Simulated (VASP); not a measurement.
The system is PtSe2.

```xyz
3
Lattice="3.7240 0.0000 0.0000 -1.8620 3.2251 0.0000 0.0000 0.0000 5.0620" Properties=species:S:1:pos:R:3 pbc="T T T"
Pt    0.0000    0.0000    0.0000
Se    1.8620    1.0750    3.7965
Se    0.0000    2.1501    1.2655
```

- Program: VASP 6.6.1
- Task: relaxation of cell and atoms
- Functional: b88 exchange, pbe correlation
- Potentials or basis: VASP PAW PBE potentials, release 64 (Pt, Se)
- Cutoff: 500 eV
- k mesh: 8 × 8 × 5
- Occupations: fermi-dirac, width 0.05 eV
- Spin: no spin polarisation

At the start: pressure 7.1 GPa; volume 20.27 Å³/atom.

Where does the relaxation end?

Over 52 steps the energy falls by 41.6 meV/atom and the volume is 30.21 Å³/atom (+49.1 %); space group P-3m1 (No. 164, to 0.1 Å) before and after.

The path:
| step | energy change (eV) | largest force (eV/Å) | pressure (GPa) | volume (Å³) |
| --- | --- | --- | --- | --- |
| 1 | 0.0000 | 0.6057 | 7.14 | 60.80 |
| 3 | -0.0708 | 0.0948 | -0.03 | 63.86 |
| 5 | -0.0708 | 0.0694 | 0.22 | 63.73 |
| 7 | -0.0739 | 0.0489 | 0.18 | 64.28 |
| 9 | -0.0837 | 0.0582 | 0.21 | 66.76 |
| 11 | -0.0879 | 0.2436 | 0.71 | 70.20 |
| 13 | -0.0926 | 0.1697 | 0.19 | 71.36 |
| 15 | -0.0990 | 0.0882 | -1.47 | 76.00 |
| 17 | -0.1054 | 0.1236 | -1.37 | 77.73 |
| 19 | -0.1201 | 0.1382 | -0.22 | 85.20 |
| 21 | -0.1205 | 0.0745 | -0.06 | 83.84 |
| 23 | -0.1206 | 0.0419 | 0.10 | 83.63 |
| 25 | -0.1210 | 0.0315 | -0.03 | 83.80 |
| 27 | -0.1210 | 0.0111 | 0.04 | 83.79 |
| 29 | -0.1211 | 0.0075 | 0.05 | 83.84 |
| 31 | -0.1214 | 0.0058 | -0.03 | 84.31 |
| 33 | -0.1215 | 0.0017 | -0.11 | 84.95 |
| 35 | -0.1217 | 0.0097 | -0.06 | 85.11 |
| 37 | -0.1222 | 0.0533 | 0.17 | 85.76 |
| 39 | -0.1222 | 0.0833 | 0.32 | 86.17 |
| 41 | -0.1225 | 0.0845 | 0.32 | 86.48 |
| 43 | -0.1233 | 0.0931 | 0.34 | 87.90 |
| 45 | -0.1242 | 0.0650 | 0.13 | 90.30 |
| 47 | -0.1244 | 0.0303 | -0.05 | 90.67 |
| 49 | -0.1246 | 0.0179 | 0.00 | 90.63 |
| 51 | -0.1247 | 0.0119 | 0.02 | 90.60 |
| 52 | -0.1247 | 0.0016 | -0.02 | 90.63 |

Final structure:
```yaml
crystal:
  lattice:
    - [3.75119, 0.00000, 0.00000]
    - [-1.87559, 3.24862, 0.00000]
    - [0.00000, 0.00000, 7.43736]
  atoms:
    - { symbol: Pt, position: [0.00000, 0.00000, 0.00000] }
    - { symbol: Se, position: [0.66667, 0.33333, 0.82464] }
    - { symbol: Se, position: [0.33333, 0.66667, 0.17536] }
```

Caveat: the volume moved by over 15 % at a fixed basis, so the end points are rough; the PAW data sets were made with another functional, which shifts forces and pressure a little.

Time and hardware: the VASP run behind this (3 atoms in its input) took 14 min (wall time) on 4 MPI ranks of Intel Xeon Platinum 8488C (Sapphire Rapids). Launch command: `mpirun -np 4 vasp_std > vasp.out`. The host was shared with other jobs, which can slow a run.
